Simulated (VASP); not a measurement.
# Hg2Ge3 (Pm-3m) in VASP: relaxation of cell and atoms with PBE

Aim: the relaxation of cell and atoms of Hg2Ge3 with PBE.

All numbers are computed with VASP 6.6.1; they aren't measurements. Logs are shortened: lines on timing, memory, paths and dates and some standing lists are left out, and cuts for length are marked.

## (1) The cell of the first run

It takes space group Pm-3m (No. 221, cubic). Conventional cell: a = 5.256 Å, b = 5.256 Å, c = 5.256 Å, α = 90.00°, β = 90.00°, γ = 90.00°. Within 3.5 Å of Ge (site symmetry 4/mmm) lie 2 Hg at 2.63 Å. Hg (site symmetry m-3m) has 6 Ge at 2.63 Å within 3.5 Å. Within 4.9 Å of Hg (site symmetry m-3m) lie 12 Ge at 3.72 Å and 8 Hg at 4.55 Å.

The cell was generated, and may not be a known phase.

## (2) Relaxation of cell and atoms, PBE

Input file INCAR:

```
  ALGO = Normal
  EDIFF = 1E-6
  EDIFFG = -0.01
  ENCUT = 600
  GGA = PE
  IBRION = 2
  ISIF = 3
  ISMEAR = 0
  LASPH = True
  LCHARG = False
  LREAL = False
  LWAVE = False
  NELM = 60
  NSW = 100
  PREC = Accurate
  SIGMA = 0.1
```

Input file KPOINTS:

```
k-points
0
Gamma
  8 8 8
```

Input file POSCAR:

```
Hg2Ge3
1.0
    5.2558746567      0.0000000000      0.0000000000
    0.0000000000      5.2558746567      0.0000000000
    0.0000000000      0.0000000000      5.2558746567
Ge Hg
3 2
Direct
    0.5000000000      0.0000000000      0.0000000000
    0.0000000000      0.5000000000      0.0000000000
    0.0000000000      0.0000000000      0.5000000000
    0.0000000000      0.0000000000      0.0000000000
    0.5000000000      0.5000000000      0.5000000000
```

Potentials or basis: VASP PAW PBE potentials, release 64 (Ge_d, Hg).

Command:

```
> cat potpaw_PBE.64/Ge_d/POTCAR potpaw_PBE.64/Hg/POTCAR > POTCAR
> mpirun -np 1 vasp_std > vasp.out
```

OUTCAR:

```text
EDIFF = 1E-6
   EDIFFG = -0.01
   ENCUT = 600
   GGA = PE
   IBRION = 2
   ISIF = 3
   ISMEAR = 0
   LASPH = True
   LREAL = False
   NELM = 60
   NSW = 100
   PREC = Accurate

 ion  position               nearest neighbor table
   1  0.500  0.000  0.000-   4 2.63   4 2.63
   2  0.000  0.500  0.000-   4 2.63   4 2.63
   3  0.000  0.000  0.500-   4 2.63   4 2.63
   4  0.000  0.000  0.000-   1 2.63   2 2.63   3 2.63   3 2.63   2 2.63   1 2.63
   5  0.500  0.500  0.500-

  LATTYP: Found a simple cubic cell.
 ALAT       =     5.2558746567

  Lattice vectors:

 A1 = (   5.2558746567,   0.0000000000,   0.0000000000)
 A2 = (   0.0000000000,   5.2558746567,   0.0000000000)
 A3 = (   0.0000000000,   0.0000000000,   5.2558746567)

Analysis of symmetry for initial positions (statically):
=====================================================================
 Subroutine PRICEL returns:
 Original cell was already a primitive cell.

 Routine SETGRP: Setting up the symmetry group for a
 simple cubic supercell.

 Subroutine GETGRP returns: Found 48 space group operations
 (whereof 48 operations were pure point group operations)
 out of a pool of 48 trial point group operations.

The static configuration has the point symmetry O_h .

Analysis of symmetry for dynamics (positions and initial velocities):
=====================================================================
 Subroutine PRICEL returns:
 Original cell was already a primitive cell.

 Routine SETGRP: Setting up the symmetry group for a
 simple cubic supercell.

 Subroutine GETGRP returns: Found 48 space group operations
 (whereof 48 operations were pure point group operations)
 out of a pool of 48 trial point group operations.

The dynamic configuration has the point symmetry O_h .

 Subroutine INISYM returns: Found 48 space group operations
 (whereof 48 operations are pure point group operations),
 and found     1 'primitive' translations

----------------------------------------------------------------------------------------

                                     Primitive cell

  volume of cell :     145.1894

  direct lattice vectors                    reciprocal lattice vectors
     5.255874657  0.000000000  0.000000000     0.190263289  0.000000000  0.000000000
     0.000000000  5.255874657  0.000000000     0.000000000  0.190263289  0.000000000
     0.000000000  0.000000000  5.255874657     0.000000000  0.000000000  0.190263289

  length of vectors
     5.255874657  5.255874657  5.255874657     0.190263289  0.190263289  0.190263289

  position of ions in fractional coordinates (direct lattice)
     0.500000000  0.000000000  0.000000000
     0.000000000  0.500000000  0.000000000
     0.000000000  0.000000000  0.500000000
     0.000000000  0.000000000  0.000000000
     0.500000000  0.500000000  0.500000000

  ion indices of the primitive-cell ions
   primitive index   ion index
                 1           1
                 2           2
                 3           3
                 4           4
                 5           5

----------------------------------------------------------------------------------------

 KPOINTS: k-points

Automatic generation of k-mesh.
 Grid dimensions read from file:
 generate k-points for:    8    8    8

 Generating k-lattice:

  Cartesian coordinates                     Fractional coordinates (reciprocal lattice)
     0.023782911  0.000000000  0.000000000     0.125000000  0.000000000  0.000000000
     0.000000000  0.023782911  0.000000000     0.000000000  0.125000000  0.000000000
     0.000000000  0.000000000  0.023782911     0.000000000  0.000000000  0.125000000

  Length of vectors
     0.023782911  0.023782911  0.023782911

  Shift w.r.t. Gamma in fractional coordinates (k-lattice)
     0.000000000  0.000000000  0.000000000

 Subroutine IBZKPT returns following result:
 ===========================================

 Found     35 irreducible k-points:

 Following reciprocal coordinates:
            Coordinates               Weight
  0.000000  0.000000  0.000000      1.000000
  0.125000  0.000000  0.000000      6.000000
  0.250000  0.000000  0.000000      6.000000
  0.375000  0.000000  0.000000      6.000000
  0.500000  0.000000  0.000000      3.000000
  0.125000  0.125000  0.000000     12.000000
[... 16 lines left out ...]
  0.375000  0.375000  0.125000     24.000000
  0.500000  0.375000  0.125000     24.000000
 [... further k-points ...]
   k-points           NKPTS =     35   k-points in BZ     NKDIM =     35   number of bands    NBANDS=     39
   number of dos      NEDOS =    301   number of ions     NIONS =      5
   total plane-waves  NPLWV =  74088
   dimension x,y,z NGX =    42 NGY =   42 NGZ =   42
   dimension x,y,z NGXF=    84 NGYF=   84 NGZF=   84
   ions per type =               3   2
   NGX,Y,Z   is equivalent  to a cutoff of  13.28, 13.28, 13.28 a.u.
   NGXF,Y,Z  is equivalent  to a cutoff of  26.57, 26.57, 26.57 a.u.
 SYSTEM =  unknown system
   PREC   = accura    normal or accurate (medium, high low for compatibility)
   ISTART =      0    job   : 0-new  1-cont  2-samecut
   ICHARG =      2    charge: 1-file 2-atom 10-const
   ISPIN  =      1    spin polarized calculation?
   LNONCOLLINEAR =      F non collinear calculations
   LSORBIT =      F    spin-orbit coupling
   LASPH  =      T    aspherical Exc in radial PAW
   ENCUT  =  600.0 eV  44.10 Ry    6.64 a.u.  10.50 10.50 10.50*2*pi/ulx,y,z
   NELM   =     60;   NELMIN=  2; NELMDL= -5     # of ELM steps
   EDIFF  = 0.1E-05   stopping-criterion for ELM
   LREAL  =      F    real-space projection
   EDIFFG = -.1E-01   stopping-criterion for IOM
   NSW    =    100    number of steps for IOM
   IBRION =      2    ionic relax: 0-MD 1-quasi-New 2-CG
   NFREE  =      1    steps in history (QN), initial steepest desc. (CG)
   ISIF   =      3    stress and relaxation
   ISYM   =      2    0-nonsym 1-usesym 2-fastsym
   POTIM  = 0.5000    time-step for ionic-motion
   TEBEG  =    0.0;   TEEND  =   0.0 temperature during run
   PSTRESS=    0.0 pullay stress
   NELECT =      66.0000    total number of electrons
   NUPDOWN=      -1.0000    fix difference up-down
   EMIN   =  10.00;   EMAX   =-10.00  energy-range for DOS
   EFERMI =   0.00;   METHOD = LEGACY
   ISMEAR =     0;   SIGMA  =   0.10  broadening in eV -4-tet -1-fermi 0-gaus
   EFERMI_NEDOS =   21; number of points for ismear=-14 and -15
   IALGO  =     38    algorithm
   IMIX   =      4    mixing-type and parameters
     AMIX     =   0.40;   BMIX     =  1.00
     AMIX_MAG =   1.60;   BMIX_MAG =  1.00
  volume/ion in A,a.u.               =      29.04       195.96
  Fermi-wavevector in a.u.,A,eV,Ry     =   1.258764  2.378720 21.558268  1.584488
  Thomas-Fermi vector in A             =   2.392358
   LORBIT       =      0    0 simple, 1 ext, 2 COOP (PROOUT), +10 PAW based schemes
   GGA     = PE    functional components
   LHFCALC =     F    Hartree Fock is set to
   AEXX    =    0.0000 exact exchange contribution
   IVDW    =     0    specifies the selected vdW correction
   LEPSILON=     F    determine dielectric tensor
   LRPA    =     F    only Hartree local field effects (RPA)
 conjugate gradient relaxation of ions
 non-spin polarized calculation
 Gauss-broadening in eV      SIGMA  =   0.10
  energy-cutoff  :      600.00
  volume of cell :      145.19
 maximum number of plane-waves:      4945
 NGX is ok and might be reduce to    42

--------------------------------------- Ionic step        1  -------------------------------------------

 number of electron      65.9999965 magnetization

 Free energy of the ion-electron system (eV)
  ---------------------------------------------------
  ext. energy  EPLUGINS =         0.00000000
  ---------------------------------------------------
  free energy    TOTEN  =        -9.80833082 eV

  energy without entropy =       -9.79819368  energy(sigma->0) =       -9.80326225

------------------------ aborting loop because EDIFF is reached ----------------------------------------

  FORCE on cell =-STRESS in cart. coord.  units (eV):
  Direction    XX          YY          ZZ          XY          YZ          ZX
  --------------------------------------------------------------------------------------
  -------------------------------------------------------------------------------------
  Total        0.2480544      0.2480544      0.2480544     -0.0000000     -0.0000000      0.0000000
  in kB        2.7373012      2.7373012      2.7373012     -0.0000000     -0.0000000      0.0000000
  external PRESSURE =       2.7373012 kB  Pullay stress =       0.0000000 kB
[... 63 lines left out ...]
  energy  without entropy=       -9.7989999188  energy(sigma->0) =       -9.80415165

--------------------------------------- Ionic step        3  -------------------------------------------

 number of electron      65.9999974 magnetization

 Free energy of the ion-electron system (eV)
  ---------------------------------------------------
  ext. energy  EPLUGINS =         0.00000000
  ---------------------------------------------------
  free energy    TOTEN  =        -9.80925711 eV

  energy without entropy =       -9.79889868  energy(sigma->0) =       -9.80407789

 E-fermi :   2.4203     XC(G=0):  -9.2980

 val. band max:        2.3992444483   @ k =   0.5000   0.2500   0.2500
 cond. band min:       2.4593646284   @ k =   0.5000   0.1250   0.0000
 fundamental gap:      0.0601201801
 Fermi energy:         2.4202880477

 k-point     1 :       0.0000    0.0000    0.0000
  band No.  band energies     occupation
      1     -22.7157      2.00000
      2     -22.7157      2.00000
      3     -22.7133      2.00000
      4     -22.7133      2.00000
      5     -22.7133      2.00000
      6     -22.7107      2.00000
[... 997 lines left out ...]
     38       5.2214      0.00000
     39       6.2331      0.00000

 [... further k-points ...]
[... 5 lines left out ...]
  --------------------------------------------------------------------------------------
  -------------------------------------------------------------------------------------
  Total       -0.0446936     -0.0446936     -0.0446936     -0.0000000     -0.0000000     -0.0000000
  in kB       -0.4884431     -0.4884431     -0.4884431     -0.0000000     -0.0000000     -0.0000000
  external PRESSURE =      -0.4884431 kB  Pullay stress =       0.0000000 kB
[... 20 lines left out ...]
  FREE ENERGIE OF THE ION-ELECTRON SYSTEM (eV)
  ---------------------------------------------------
  free  energy   TOTEN  =        -9.8092571093 eV

  energy  without entropy=       -9.7988986784  energy(sigma->0) =       -9.80407789

 reached required accuracy - stopping structural energy minimisation
```

It took 2.8 min on 1 thread of AMD EPYC 9R45 (Zen 5), shared host; peak memory 0.37 GiB.

What came out:

```yaml
Free_energy: -9.8093 eV
Relaxed_volume: 29.32 Å³/atom
Relaxed_cell: a = 5.273 Å, b = 5.273 Å, c = 5.273 Å, α = 90.00°, β = 90.00°, γ = 90.00°
Space_group_after_relaxing_to_0.1_Å: Pm-3m (No. 221)
Energy_gained_by_relaxing: 0.2 meV/atom
Ionic_steps: 3
Pressure_after_relaxing: 0.0 GPa
Band_gap_on_the_k_mesh: zero (bands 33 and 34 overlap by 0.39 eV)
```

The path:
| step | energy change (eV) | largest force (eV/Å) | pressure (GPa) | volume (Å³) |
| --- | --- | --- | --- | --- |
| 1 | 0.0000 | 0.0000 | 0.27 | 145.19 |
| 2 | -0.0010 | 0.0000 | 0.07 | 146.23 |
| 3 | -0.0009 | 0.0000 | -0.05 | 146.60 |

Final structure:
```
CELL_PARAMETERS angstrom
5.27287 0.00000 0.00000
0.00000 5.27287 0.00000
0.00000 0.00000 5.27287
ATOMIC_POSITIONS crystal
Ge 0.50000 0.00000 0.00000
Ge 0.00000 0.50000 0.00000
Ge 0.00000 0.00000 0.50000
Hg 0.00000 0.00000 0.00000
Hg 0.50000 0.50000 0.50000
```

Levels at points of the mesh, in eV from the Fermi level:
```csv
k point,band 29,band 30,band 31,band 32,band 33,band 34,band 35,band 36,band 37,band 38
"(0.00, 0.00, 0.00)",-3.20,-3.12,-3.12,-3.12,0.32,1.01,1.01,1.01,1.28,1.28
"(0.50, 0.00, 0.00)",-3.31,-2.49,-2.49,-2.28,-0.03,-0.03,0.37,1.32,1.56,1.56
"(0.50, 0.50, 0.00)",-3.88,-3.47,-2.04,-0.53,-0.53,0.57,0.59,0.59,2.88,3.12
"(0.50, 0.50, 0.50)",-5.95,-3.05,-2.01,-2.01,-2.01,2.86,2.86,2.86,3.83,3.83
```

Caveat: spin-orbit coupling is left out, which moves the levels of the heavy elements.

The gap in the log of VASP goes by the Fermi energy; the results here count the filled bands.